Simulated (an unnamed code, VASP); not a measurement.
## Two plane-wave programs on LuCd3O2

INCAR

```
PREC = Accurate
ENCUT = 520
EDIFF = 1E-6
ISMEAR = 0
SIGMA = 0.1
LREAL = F
LASPH = T
NELM = 100
ALGO = Normal
ISIF = 2
LWAVE = F
LCHARG = F
GGA = PE
NBANDS = 46
```

KPOINTS

```
regular mesh
0
Gamma
  3 3 4
```

POSCAR

```
LuCd3O2
1.0
    5.7803597100      0.0000000000      0.0000000000
   -2.8901798600      5.0059383500      0.0000000000
    0.0000000000      0.0000000000      3.8258972900
Lu Cd O
1 3 2
Direct
    0.0000000000      0.0000000000      0.0000000000
    0.5000000000      0.0000000000      0.5000000000
    0.0000000000      0.5000000000      0.5000000000
    0.5000000000      0.5000000000      0.5000000000
    0.6666666700      0.3333333300      0.0000000000
    0.3333333300      0.6666666700      0.0000000000
```

Input for the unnamed code:

```yaml
crystal:
  lattice:
    - [5.78035971, 0.0, 0.0]
    - [-2.89017986, 5.00593835, 0.0]
    - [0.0, 0.0, 3.82589729]
  atoms:
    - { symbol: Lu, position: [0.0, 0.0, 0.0] }
    - { symbol: Cd, position: [0.5, 0.0, 0.5] }
    - { symbol: Cd, position: [0.0, 0.5, 0.5] }
    - { symbol: Cd, position: [0.5, 0.5, 0.5] }
    - { symbol: O, position: [0.66666667, 0.33333333, 0.0] }
    - { symbol: O, position: [0.33333333, 0.66666667, 0.0] }
basis:
  ecutwfc: 420
kpoints:
  mp_grid: { grid: [3, 3, 4] }
hamiltonian:
  xc: pbe
scf:
  occupations: { method: gaussian, width: 0.1 }
  lower_state_search: "off"
output:
  forces: true
  stress: true
  eigenvalues: true
```

Change from the starting cell: species swapped into the GdSi2Rh3 type (P6/mmm, No. 191).

Alike in both runs: task single point; functional PBE; k mesh 3 × 3 × 4; occupations gaussian, width 0.1 eV; no spin polarisation.

|  | VASP | unnamed code |
| --- | --- | --- |
| version | VASP 6.6.1 | unnamed code |
| potentials or method | VASP PAW PBE potentials, release 64 (Lu, Cd, O) | scalar-relativistic, plane waves, PAW |
| plane-wave cutoff (eV) | 520 | 420 |
| valence electrons in the cell | 73 | 97 |

The unnamed code gave:

```
gap on the k mesh at the Fermi level (eV)                     : none
pressure (GPa)                                                : -3.7
traceless stress, the component that is largest in VASP (GPa) : -1.84
```

Estimate VASP's values.

gap on the k mesh at the Fermi level (eV): none; pressure (GPa): -3.3; traceless stress, the component that is largest in VASP (GPa): -1.74.

A gap of «none» marks a metal or a gap that the smearing closes. With one functional, cell and mesh, what is left measures potentials, basis and numerics. VASP's potentials hold 73 valence electrons a cell and the unnamed code's 97, so a difference there can come from the potentials and not from the codes.

The k mesh is coarse, so the values compare programs but aren't converged. Spin-orbit coupling is off throughout.

Run times:

- unnamed code: 5.6 s of wall time on 1 thread of an Arm Neoverse V1, started by `dft run input.yaml --threads 1 --pin off --max-ram 2048MiB --backend cpu --events-out ev --progress --plain --runs-dir out`.

Each time is that of a single run on a host shared with other jobs, which can slow it. A time includes anything else that the run computed. The unnamed code was a development build.
